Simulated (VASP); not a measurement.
# KF (Cmcm) in VASP: a series of runs

Aim: see how the results for KF move with the level of theory and the settings. Levels: PBE, r2SCAN. Tasks: single point.

Program: VASP 6.6.1. These are calculated values, not measurements. Logs are shortened: lines on timing, memory, paths and dates and some standing lists are left out, and cuts for length are marked.

## 1. The cell of the first run

It takes space group Cmcm (No. 63, orthorhombic). Conventional cell: a = 4.696 Å, b = 7.768 Å, c = 5.271 Å, α = 90.00°, β = 90.00°, γ = 90.00°. K (site symmetry m2m) has 5 F at 2.64 to 2.66 Å within 3.5 Å. F (site symmetry m2m) has 5 K at 2.64 to 2.66 Å within 3.5 Å.

## 2. Single point, PBE (uniaxial x strain +4.7%)

Input file INCAR:

```
SYSTEM = KF
ALGO = Normal
EDIFF = 1E-7
ENCUT = 520
GGA = PE
ISIF = 2
ISMEAR = -1
LASPH = .TRUE.
LCHARG = .TRUE.
LELF = .TRUE.
LREAL = .FALSE.
LVHAR = .TRUE.
LWAVE = .FALSE.
NBANDS = 24
NELM = 100
PREC = Accurate
SIGMA = 0.02
```

Input file KPOINTS:

```
k-points
0
G
  6 6 6
  0 0 0
```

Input file POSCAR:

```
KF
1.0
    4.6962458216      0.0000000000      0.0000000000
   -2.3481229108      3.8841258561      0.0000000000
    0.0000000000      0.0000000000      5.2712956397
K F
2 2
Direct
    0.3292280699      0.6584561398     -0.0625000000
    0.6707719301      0.3415438602      0.4375000000
    0.3304067467      0.6608134934      0.4375000000
    0.6695932533      0.3391865066      0.9375000000
```

Potentials or basis: VASP PAW PBE potentials, release 64 (K_sv, F).

On the command line:

```bash
$ cat potpaw_PBE.64/K_sv/POTCAR potpaw_PBE.64/F/POTCAR > POTCAR
$ mpirun -np 1 vasp_std > vasp.out
```

OUTCAR:

```text
SYSTEM = KF
   EDIFF = 1E-7
   ENCUT = 520
   GGA = PE
   ISIF = 2
   ISMEAR = -1
   LASPH = .TRUE.
   LREAL = .FALSE.
   NELM = 100
   PREC = Accurate

 ion  position               nearest neighbor table
   1  0.329  0.658  0.938-   3 2.64   3 2.64   4 2.64   4 2.66   4 2.66   2 3.74   2 3.74   2 3.74
                             2 3.74   2 3.74   2 3.74
   2  0.671  0.342  0.438-   4 2.64   4 2.64   3 2.64   3 2.66   3 2.66   1 3.74   1 3.74   1 3.74
                             1 3.74   1 3.74   1 3.74
   3  0.330  0.661  0.438-   1 2.64   1 2.64   2 2.64   2 2.66   2 2.66
   4  0.670  0.339  0.938-   2 2.64   2 2.64   1 2.64   1 2.66   1 2.66

  Warning from LATTYP: Monoclinic adjustment (A1->A3, A2->A1, A3->A2)!
  LATTYP: Found a base centered orthorhombic cell.
 ALAT       =     4.6962458216
 B/A-ratio  =     1.6541407770
 C/A-ratio  =     1.1224488325

  Lattice vectors:

 A1 = (   2.3481229108,  -3.8841258561,   0.0000000000)
 A2 = (   2.3481229108,   3.8841258561,   0.0000000000)
 A3 = (   0.0000000000,   0.0000000000,   5.2712956397)

Analysis of symmetry for initial positions (statically):
=====================================================================
 Subroutine PRICEL returns:
 Original cell was already a primitive cell.

 Routine SETGRP: Setting up the symmetry group for a
 base centered orthorhombic supercell.

 Subroutine GETGRP returns: Found  8 space group operations
 (whereof  2 operations were pure point group operations)
 out of a pool of  8 trial point group operations.

The static configuration has the point symmetry C_1h.
 The point group associated with its full space group is D_2h.

Analysis of symmetry for dynamics (positions and initial velocities):
=====================================================================
 Subroutine PRICEL returns:
 Original cell was already a primitive cell.

 Routine SETGRP: Setting up the symmetry group for a
 base centered orthorhombic supercell.

 Subroutine GETGRP returns: Found  8 space group operations
 (whereof  2 operations were pure point group operations)
 out of a pool of  8 trial point group operations.

The dynamic configuration has the point symmetry C_1h.
 The point group associated with its full space group is D_2h.

 Subroutine INISYM returns: Found  8 space group operations
 (whereof  2 operations are pure point group operations),
 and found     1 'primitive' translations

----------------------------------------------------------------------------------------

                                     Primitive cell

  volume of cell :      96.1527

  direct lattice vectors                    reciprocal lattice vectors
     4.696245822  0.000000000  0.000000000     0.212936043  0.128729093  0.000000000
    -2.348122911  3.884125856  0.000000000     0.000000000  0.257458187  0.000000000
     0.000000000  0.000000000  5.271295640     0.000000000  0.000000000  0.189706681

  length of vectors
     4.696245822  4.538734942  5.271295640     0.248823105  0.257458187  0.189706681

  position of ions in fractional coordinates (direct lattice)
     0.329228070  0.658456140  0.937500000
     0.670771930  0.341543860  0.437500000
     0.330406747  0.660813493  0.437500000
     0.669593253  0.339186507  0.937500000

  ion indices of the primitive-cell ions
   primitive index   ion index
                 1           1
                 2           2
                 3           3
                 4           4

----------------------------------------------------------------------------------------

 KPOINTS: k-points

Automatic generation of k-mesh.
 Grid dimensions read from file:
 generate k-points for:    6    6    6

 Generating k-lattice:

  Cartesian coordinates                     Fractional coordinates (reciprocal lattice)
     0.035489340  0.021454849  0.000000000     0.166666667  0.000000000  0.000000000
     0.000000000  0.042909698  0.000000000     0.000000000  0.166666667  0.000000000
     0.000000000  0.000000000  0.031617780     0.000000000  0.000000000  0.166666667

  Length of vectors
     0.041470518  0.042909698  0.031617780

  Shift w.r.t. Gamma in fractional coordinates (k-lattice)
     0.000000000  0.000000000  0.000000000

 Subroutine IBZKPT returns following result:
 ===========================================

 Found     52 irreducible k-points:

 Following reciprocal coordinates:
            Coordinates               Weight
  0.000000  0.000000  0.000000      1.000000
  0.166667 -0.000000  0.000000      4.000000
  0.333333 -0.000000  0.000000      4.000000
  0.500000 -0.000000  0.000000      2.000000
  0.000000  0.166667  0.000000      2.000000
  0.166667  0.166667  0.000000      4.000000
[... 16 lines left out ...]
  0.000000  0.333333  0.166667      4.000000
  0.166667  0.333333  0.166667      8.000000
 [... further k-points ...]
   k-points           NKPTS =     52   k-points in BZ     NKDIM =     52   number of bands    NBANDS=     24
   number of dos      NEDOS =    301   number of ions     NIONS =      4
   total plane-waves  NPLWV =  51840
   dimension x,y,z NGX =    36 NGY =   36 NGZ =   40
   dimension x,y,z NGXF=    72 NGYF=   72 NGZF=   80
   ions per type =               2   2
   NGX,Y,Z   is equivalent  to a cutoff of  12.74, 13.19, 12.62 a.u.
   NGXF,Y,Z  is equivalent  to a cutoff of  25.49, 26.37, 25.23 a.u.
 SYSTEM =  KF
   PREC   = accura    normal or accurate (medium, high low for compatibility)
   ISTART =      0    job   : 0-new  1-cont  2-samecut
   ICHARG =      2    charge: 1-file 2-atom 10-const
   ISPIN  =      1    spin polarized calculation?
   LNONCOLLINEAR =      F non collinear calculations
   LSORBIT =      F    spin-orbit coupling
   LASPH  =      T    aspherical Exc in radial PAW
   ENCUT  =  520.0 eV  38.22 Ry    6.18 a.u.   8.73  8.44  9.80*2*pi/ulx,y,z
   NELM   =    100;   NELMIN=  2; NELMDL= -5     # of ELM steps
   EDIFF  = 0.1E-06   stopping-criterion for ELM
   LREAL  =      F    real-space projection
   EDIFFG = 0.1E-05   stopping-criterion for IOM
   NSW    =      0    number of steps for IOM
   IBRION =     -1    ionic relax: 0-MD 1-quasi-New 2-CG
   NFREE  =      0    steps in history (QN), initial steepest desc. (CG)
   ISIF   =      2    stress and relaxation
   ISYM   =      2    0-nonsym 1-usesym 2-fastsym
   POTIM  = 0.5000    time-step for ionic-motion
   TEBEG  =    0.0;   TEEND  =   0.0 temperature during run
   PSTRESS=    0.0 pullay stress
   NELECT =      32.0000    total number of electrons
   NUPDOWN=      -1.0000    fix difference up-down
   EMIN   =  10.00;   EMAX   =-10.00  energy-range for DOS
   EFERMI =   0.00;   METHOD = LEGACY
   ISMEAR =    -1;   SIGMA  =   0.02  broadening in eV -4-tet -1-fermi 0-gaus
   EFERMI_NEDOS =   21; number of points for ismear=-14 and -15
   IALGO  =     38    algorithm
   IMIX   =      4    mixing-type and parameters
     AMIX     =   0.40;   BMIX     =  1.00
     AMIX_MAG =   1.60;   BMIX_MAG =  1.00
  volume/ion in A,a.u.               =      24.04       162.22
  Fermi-wavevector in a.u.,A,eV,Ry     =   1.134500  2.143893 17.511912  1.287089
  Thomas-Fermi vector in A             =   2.271204
   LORBIT       =      0    0 simple, 1 ext, 2 COOP (PROOUT), +10 PAW based schemes
   GGA     = PE    functional components
   LHFCALC =     F    Hartree Fock is set to
   AEXX    =    0.0000 exact exchange contribution
   IVDW    =     0    specifies the selected vdW correction
   LEPSILON=     F    determine dielectric tensor
   LRPA    =     F    only Hartree local field effects (RPA)
 non-spin polarized calculation
  energy-cutoff  :      520.00
  volume of cell :       96.15
 maximum number of plane-waves:      2617
   NGX = 17   NGY = 17   NGZ = 19

 number of electron      31.9999979 magnetization

 Free energy of the ion-electron system (eV)
  ---------------------------------------------------
  ext. energy  EPLUGINS =         0.00000000
  ---------------------------------------------------
  free energy    TOTEN  =       -16.44815607 eV

  energy without entropy =      -16.44815607  energy(sigma->0) =      -16.44815607

 E-fermi :  -2.8922     XC(G=0):  -7.2300

 val. band max:       -3.4010151764   @ k =   0.0000   0.0000   0.0000
 cond. band min:       1.7965874860   @ k =   0.0000   0.0000   0.0000
 fundamental gap:      5.1976026625
 Fermi energy:        -2.8922463913

 k-point     1 :       0.0000    0.0000    0.0000
  band No.  band energies     occupation
      1     -29.7442      2.00000
      2     -29.6476      2.00000
      3     -22.0768      2.00000
      4     -22.0619      2.00000
      5     -13.4711      2.00000
      6     -13.3043      2.00000
[... 16 lines left out ...]
     23       7.6164      0.00000
     24       8.4734      0.00000

 k-point     2 :       0.1667   -0.0000    0.0000
  band No.  band energies     occupation
      1     -29.7360      2.00000
      2     -29.6508      2.00000
      3     -22.0859      2.00000
      4     -22.0726      2.00000
      5     -13.4431      2.00000
      6     -13.3150      2.00000
[... 16 lines left out ...]
     23       7.5249      0.00000
     24       8.4247      0.00000

 k-point     3 :       0.3333   -0.0000    0.0000
  band No.  band energies     occupation
      1     -29.7164      2.00000
      2     -29.6606      2.00000
      3     -22.1030      2.00000
      4     -22.0941      2.00000
      5     -13.3716      2.00000
      6     -13.3471      2.00000
[... 16 lines left out ...]
     23       7.7583      0.00000
     24       7.8173      0.00000
[... 514 lines left out ...]
 k-point    23 :       0.0000    0.3333    0.1667
  band No.  band energies     occupation
      1     -29.7110      2.00000
      2     -29.6628      2.00000
      3     -22.1091      2.00000
      4     -22.1008      2.00000
      5     -13.3436      2.00000
      6     -13.3332      2.00000
[... 16 lines left out ...]
     23       7.8053      0.00000
     24       8.3146      0.00000

 k-point    24 :       0.1667    0.3333    0.1667
  band No.  band energies     occupation
      1     -29.6983      2.00000
      2     -29.6705      2.00000
      3     -22.1172      2.00000
      4     -22.1121      2.00000
      5     -13.3872      2.00000
      6     -13.2884      2.00000
[... 16 lines left out ...]
     23       7.9225      0.00000
     24       8.3188      0.00000

 [... further k-points ...]
[... 5 lines left out ...]
  --------------------------------------------------------------------------------------
  -------------------------------------------------------------------------------------
  Total       -0.2395857     -0.0875910      0.5675913      0.0000000     -0.0000000      0.0000000
  in kB       -3.9921794     -1.4595157      9.4576843      0.0000000     -0.0000000      0.0000000
  external PRESSURE =       1.3353298 kB  Pullay stress =       0.0000000 kB

 VOLUME and BASIS-vectors are now :
 -----------------------------------------------------------------------------
  energy-cutoff  :      520.00
  volume of cell :       96.15
      direct lattice vectors                 reciprocal lattice vectors
     4.696245822  0.000000000  0.000000000     0.212936043  0.128729093  0.000000000
    -2.348122911  3.884125856  0.000000000     0.000000000  0.257458187  0.000000000
     0.000000000  0.000000000  5.271295640     0.000000000  0.000000000  0.189706681

 POSITION                                       TOTAL-FORCE (eV/Angst)
 -----------------------------------------------------------------------------------
     -0.00000      2.55753      4.94184        -0.000000     -0.003341     -0.000000
      2.34812      1.32660      2.30619         0.000000      0.003341      0.000000
      0.00000      2.56668      2.30619         0.000000     -0.005048     -0.000000
      2.34812      1.31744      4.94184        -0.000000      0.005048      0.000000
 -----------------------------------------------------------------------------------
    total drift:                               -0.000000      0.000000     -0.000000

  FREE ENERGIE OF THE ION-ELECTRON SYSTEM (eV)
  ---------------------------------------------------
  free  energy   TOTEN  =       -16.4481560686 eV

  energy  without entropy=      -16.4481560686  energy(sigma->0) =      -16.44815607
```

Run time: 82 s. Hardware: 1 thread of Intel Xeon Platinum 8488C (Sapphire Rapids), shared host; peak memory 0.27 GiB.

What came out:

```yaml
Free_energy: -16.4482 eV
Pressure: 0.1 GPa
Largest_force: 0.005 eV/Å
Band_gap_on_the_k_mesh: 5.20 eV
```

Forces on the atoms (eV/Å):
```
K    0.000 -0.003  0.000
K    0.000  0.003  0.000
F    0.000 -0.005  0.000
F    0.000  0.005  0.000
```

Stress tensor (GPa, compression positive):
```
-0.40  0.00  0.00
 0.00 -0.15  0.00
 0.00  0.00  0.95
```

Levels at points of the mesh, in eV from the valence-band top:
| k point | band 12 | band 13 | band 14 | band 15 | band 16 | band 17 | band 18 | band 19 | band 20 | band 21 |
| --- | --- | --- | --- | --- | --- | --- | --- | --- | --- | --- |
| (0.00, 0.00, 0.00) | -0.31 | -0.30 | -0.29 | -0.17 | 0.00 | 5.20 | 9.71 | 10.22 | 10.32 | 10.43 |
| (0.50, 0.00, 0.00) | -0.35 | -0.22 | -0.13 | -0.13 | -0.08 | 7.11 | 8.72 | 8.86 | 9.55 | 10.67 |
| (0.00, 0.50, 0.00) | -0.32 | -0.23 | -0.13 | -0.12 | -0.08 | 7.22 | 8.74 | 8.92 | 9.32 | 10.74 |
| (0.00, 0.00, 0.50) | -0.49 | -0.33 | -0.33 | -0.33 | -0.33 | 6.80 | 6.80 | 10.53 | 10.53 | 10.79 |
| (0.50, 0.00, 0.50) | -0.63 | -0.31 | -0.31 | -0.21 | -0.21 | 7.86 | 7.86 | 10.24 | 10.24 | 10.91 |
| (0.00, 0.50, 0.50) | -0.61 | -0.30 | -0.30 | -0.21 | -0.21 | 7.92 | 7.92 | 10.48 | 10.48 | 10.68 |

Caveat: the cell differs from its parent crystal (uniaxial x strain +4.7%); the structure was generated, so it needn't be the stable form of KF.

## 3. Single point, r2SCAN (uniaxial x strain +4.7%)

POSCAR is that of step 2.

Input file INCAR.step1:

```
SYSTEM = KF
PREC     = Accurate       ! precision mode
ENCUT    = 520            ! plane-wave cutoff, eV
ISMEAR   = 0              ! smearing method
SIGMA    = 0.01           ! smearing width, eV
LREAL    = .FALSE.        ! projectors in reciprocal space
LASPH    = .TRUE.         ! aspherical terms in the spheres
NELM     = 100            ! most SCF steps
NBANDS   = 24             ! bands
GGA      = PE             ! functional
ALGO     = Normal         ! electronic algorithm
EDIFF    = 1E-4           ! SCF threshold, eV
LWAVE    = .TRUE.         ! write WAVECAR
LCHARG   = .FALSE.        ! write CHGCAR
```

Input file INCAR.step2:

```
SYSTEM = KF
PREC     = Accurate       ! precision mode
ENCUT    = 520            ! plane-wave cutoff, eV
EDIFF    = 1E-6           ! SCF threshold, eV
ISMEAR   = 0              ! smearing method
SIGMA    = 0.01           ! smearing width, eV
LREAL    = .FALSE.        ! projectors in reciprocal space
LASPH    = .TRUE.         ! aspherical terms in the spheres
NELM     = 100            ! most SCF steps
ALGO     = Normal         ! electronic algorithm
ISIF     = 2              ! what is computed and relaxed
LWAVE    = .FALSE.        ! write WAVECAR
LCHARG   = .TRUE.         ! write CHGCAR
METAGGA  = R2SCAN         ! meta-GGA
LMIXTAU  = .TRUE.       
LELF     = .TRUE.         ! ELF
LVHAR    = .TRUE.       
NBANDS   = 24             ! bands
ISTART   = 1
```

Input file KPOINTS:

```
Automatic mesh
0
G
  6 6 6
  0 0 0
```

Potentials or basis: VASP PAW PBE potentials, release 64 (K_sv, F).

On the command line:

```bash
$ cat potpaw_PBE.64/K_sv/POTCAR potpaw_PBE.64/F/POTCAR > POTCAR
$ cp INCAR.step1 INCAR
$ mpirun -np 1 vasp_std > vasp.out
$ cp INCAR.step2 INCAR
$ mpirun -np 1 vasp_std > vasp.out
```

Wall time 5.7 min (1 thread of Intel Xeon Platinum 8488C (Sapphire Rapids), shared host); peak memory 0.29 GiB.

It converged, with:

```
Free energy            : -29.6845 eV
Pressure               : -1.1 GPa
Band gap on the k mesh : 5.80 eV
```

Stress tensor (GPa, compression positive):
```
-1.51  0.00  0.00
 0.00 -1.20  0.00
 0.00  0.00 -0.52
```

Levels at points of the mesh, in eV from the valence-band top:
| k point | band 14 | band 15 | band 16 | band 17 | band 18 | band 19 |
| --- | --- | --- | --- | --- | --- | --- |
| (0.00, 0.00, 0.00) | -0.29 | -0.16 | 0.00 | 5.80 | 10.57 | 10.99 |
| (0.50, 0.00, 0.00) | -0.13 | -0.13 | -0.08 | 7.58 | 9.44 | 9.58 |
| (0.00, 0.50, 0.00) | -0.13 | -0.12 | -0.08 | 7.69 | 9.33 | 9.81 |
| (0.00, 0.00, 0.50) | -0.32 | -0.32 | -0.32 | 7.41 | 7.41 | 11.32 |
| (0.50, 0.00, 0.50) | -0.30 | -0.20 | -0.20 | 8.38 | 8.38 | 11.08 |
| (0.00, 0.50, 0.50) | -0.29 | -0.20 | -0.20 | 8.43 | 8.43 | 11.36 |

Caveat: the cell differs from its parent crystal (uniaxial x strain +4.7%); the structure was generated, so it needn't be the stable form of KF; the PAW data sets were made with another functional, which shifts forces and pressure a little.
